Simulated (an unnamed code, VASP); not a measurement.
One calculation of C4F, two programs

```xyz
5
Lattice="2.3327 1.3468 3.5971 -2.3327 1.3468 3.5971 0.0000 -2.6935 3.5971" Properties=species:S:1:pos:R:3 pbc="T T T"
C     0.0000    1.3468    3.5971
C    -1.1663   -0.6734    3.5971
C     1.1663   -0.6734    3.5971
C     0.0000    0.0000    5.3956
F     0.0000    0.0000    0.0000
```

Alike in both runs: task relaxation of cell and atoms; functional PBE; dispersion D3(BJ); k mesh 6 × 6 × 6; occupations gaussian, width 0.1 eV; no spin polarisation.

```csv
,VASP,unnamed code
version,VASP 6.6.1,unnamed code
potentials or method,"VASP PAW PBE potentials, release 64 (C, F), cutoff 600 eV","scalar-relativistic, plane waves, PAW"
valence electrons in the cell,23,23
```

|  | VASP | unnamed code | unnamed code less VASP |
| --- | --- | --- | --- |
| gap on the k mesh at the Fermi level, each at its own relaxed structure (eV) | none | none | - |
| relaxed volume (Å³/atom) | 7.37 | 7.72 | +0.348 |
| relaxed length of the cell vector where the two differ most in proportion (Å) | 3.475 | 3.512 | +0.0361 |

A gap of «none» marks a metal or a gap that the smearing closes. The unnamed code's warnings: dispersion switch in reach, relaxed geometry near dispersion switch.

Noted on VASP's run: the volume moved by over 15 %.

Cost of the runs:

|  | VASP | unnamed code |
| --- | --- | --- |
| wall time | not given | 28 s |
| run on | 1 core | 1 thread |
| processor | Intel Xeon Platinum 8259CL (Skylake/Cascade Lake) | Intel Xeon Platinum 8259CL (Skylake/Cascade Lake) |
| launch command | `mpirun -np 1 vasp_std > vasp.out` | `dft run input.yaml --threads 1 --pin off --max-ram 2560MiB --backend cpu --events-out ev --progress --plain --runs-dir out` |

Each run was timed once on a host shared with other jobs, which can slow it. The unnamed code's time covers its whole relaxation, of 11 steps. The unnamed code was a development build.
